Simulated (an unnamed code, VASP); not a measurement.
One calculation of Y2GeS4, two programs

Contents of INCAR:

```
PREC     = Accurate       # precision mode
ENCUT    = 600            # plane-wave cutoff, eV
EDIFF    = 1E-6           # SCF threshold, eV
ISMEAR   = 0              # smearing method
SIGMA    = 0.02           # smearing width, eV
LREAL    = F              # projectors in reciprocal space
LASPH    = T              # aspherical terms in the spheres
NELM     = 100            # most SCF steps
ALGO     = Normal         # electronic algorithm
ISIF     = 3              # what is computed and relaxed
LWAVE    = F              # write WAVECAR
LCHARG   = F              # write CHGCAR
GGA      = PE             # functional
IBRION   = 2              # ionic algorithm
NSW      = 100            # ionic steps
EDIFFG   = -0.01          # ionic threshold
```

KPOINTS

```
regular mesh
0
Gamma
  4 4 4
```

Contents of POSCAR:

```
Y2GeS4
1.0
    0.0000000000      5.6554963653      5.6554963653
    5.6554963653      0.0000000000      5.6554963653
    5.6554963653      5.6554963653      0.0000000000
Y Ge S
4 2 8
Direct
    0.6250000000      0.6250000000      0.6250000000
    0.1250000000      0.6250000000      0.6250000000
    0.6250000000      0.1250000000      0.6250000000
    0.6250000000      0.6250000000      0.1250000000
    0.2500000000      0.2500000000      0.2500000000
    0.0000000000      0.0000000000      0.0000000000
    0.3820286407      0.8539140779      0.3820286407
    0.3820286407      0.3820286407      0.3820286407
    0.8539140779      0.3820286407      0.3820286407
    0.3820286407      0.3820286407      0.8539140779
    0.3960859221      0.8679713593      0.8679713593
    0.8679713593      0.3960859221      0.8679713593
    0.8679713593      0.8679713593      0.3960859221
    0.8679713593      0.8679713593      0.8679713593
```

Input for the unnamed code:

```yaml
crystal:
  lattice:
    - [0.0, 5.6554963653, 5.6554963653]
    - [5.6554963653, 0.0, 5.6554963653]
    - [5.6554963653, 5.6554963653, 0.0]
  atoms:
    - { symbol: "Y", position: [0.625, 0.625, 0.625] }
    - { symbol: "Y", position: [0.125, 0.625, 0.625] }
    - { symbol: "Y", position: [0.625, 0.125, 0.625] }
    - { symbol: "Y", position: [0.625, 0.625, 0.125] }
    - { symbol: Ge, position: [0.25, 0.25, 0.25] }
    - { symbol: Ge, position: [0.0, 0.0, 0.0] }
    - { symbol: S, position: [0.3820286407, 0.8539140779, 0.3820286407] }
    - { symbol: S, position: [0.3820286407, 0.3820286407, 0.3820286407] }
    - { symbol: S, position: [0.8539140779, 0.3820286407, 0.3820286407] }
    - { symbol: S, position: [0.3820286407, 0.3820286407, 0.8539140779] }
    - { symbol: S, position: [0.3960859221, 0.8679713593, 0.8679713593] }
    - { symbol: S, position: [0.8679713593, 0.3960859221, 0.8679713593] }
    - { symbol: S, position: [0.8679713593, 0.8679713593, 0.3960859221] }
    - { symbol: S, position: [0.8679713593, 0.8679713593, 0.8679713593] }
basis:
  ecutwfc: 420
kpoints:
  mp_grid: { grid: [4, 4, 4] }
hamiltonian:
  xc: pbe
scf:
  occupations: { method: gaussian, width: 0.02 }
output:
  forces: true
  stress: true
  eigenvalues: true
relax:
  adjacent_minimum: "off"
  f_tol: 0.01
  max_steps: 80
  cell: { stress_tol: 0.05 }
```

Alike in both runs: task relaxation of cell and atoms; functional PBE; k mesh 4 × 4 × 4; occupations gaussian, width 0.02 eV; no spin polarisation.

```csv
,VASP,unnamed code
version,VASP 6.6.1,unnamed code
potentials or method,"VASP PAW PBE potentials, release 64 (Y_sv, Ge_d, S)","scalar-relativistic, plane waves, PAW"
plane-wave cutoff (eV),600,420
valence electrons in the cell,120,120
```

|  | VASP | unnamed code | unnamed code less VASP |
| --- | --- | --- | --- |
| gap on the k mesh at the Fermi level, each at its own relaxed structure (eV) | 1.51 | 1.50 | -0.002 |
| relaxed volume (Å³/atom) | 25.97 | 25.97 | -0.004 |
| relaxed length of the cell vector where the two differ most in proportion (Å) | 8.011 | 8.011 | -0.0004 |

Cost of the runs:

- unnamed code: 39 s of wall time on 1 thread of an Intel Xeon 6975P-C (Granite Rapids), started by `dft run input.yaml --threads 1 --pin off --max-ram 2560MiB --backend cpu --events-out ev --progress --plain --runs-dir out`.

Each run was timed once on a host shared with other jobs, which can slow it. The unnamed code's time covers its whole relaxation, of 4 steps. The unnamed code was a development build. These times show the scale of the cost.
